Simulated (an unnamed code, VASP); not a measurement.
**AlGa3Sb4: VASP beside the unnamed code**

```
Al Ga Sb
1.0
     4.38172    0.00000    0.00000
    -2.19086    3.79468    0.00000
     0.00000    0.00000   14.44171
Al Ga Sb
1 3 4
Direct
  0.33333 0.66667 0.49980
  0.66667 0.33333 0.25009
  0.66667 0.33333 0.75058
  0.33333 0.66667 0.00023
  0.66667 0.33333 0.43709
  0.66667 0.33333 0.93744
  0.33333 0.66667 0.18724
  0.33333 0.66667 0.68735
```

Alike in both runs: functional PBE; k mesh 12 × 12 × 4; occupations gaussian, width 0.1 eV; no spin polarisation.

The unnamed code relaxed the structure, and its values are those at the end. VASP's run is a single point on that final structure, the one shown.

```csv
,VASP,unnamed code
version,VASP 6.6.1,unnamed code
potentials or method,"VASP PAW PBE potentials, release 64 (Al, Ga_d, Sb), cutoff 520 eV","scalar-relativistic, plane waves, PAW"
valence electrons in the cell,62,102
```

The unnamed code gave:

* gap on the k mesh at the Fermi level (eV): none
* pressure (GPa): 0.0

Problem. Which values does VASP return?

Solution. gap on the k mesh at the Fermi level (eV): none; pressure (GPa): 0.1.

A gap of «none» marks a metal or a gap that the smearing closes. VASP's potentials hold 62 valence electrons a cell and the unnamed code's 102, so a difference there can come from the potentials and not from the codes.

Neither program's run includes spin-orbit coupling.

Time and hardware:

|  | VASP | unnamed code |
| --- | --- | --- |
| wall time | not given | 251 s |
| run on | 1 core | 1 thread |
| processor | AMD EPYC 9R45 (Zen 5) | Intel Xeon 6975P-C (Granite Rapids) |
| launch command | `mpirun -np 1 vasp_std > vasp.out` | `dft run input.yaml --threads 1 --pin off --max-ram 2560MiB --backend cpu --events-out ev --progress --plain --runs-dir out` |

Each time is that of a single run on a shared host, so it is rough. The unnamed code's time covers its whole relaxation, of 4 steps. The unnamed code was a development build.
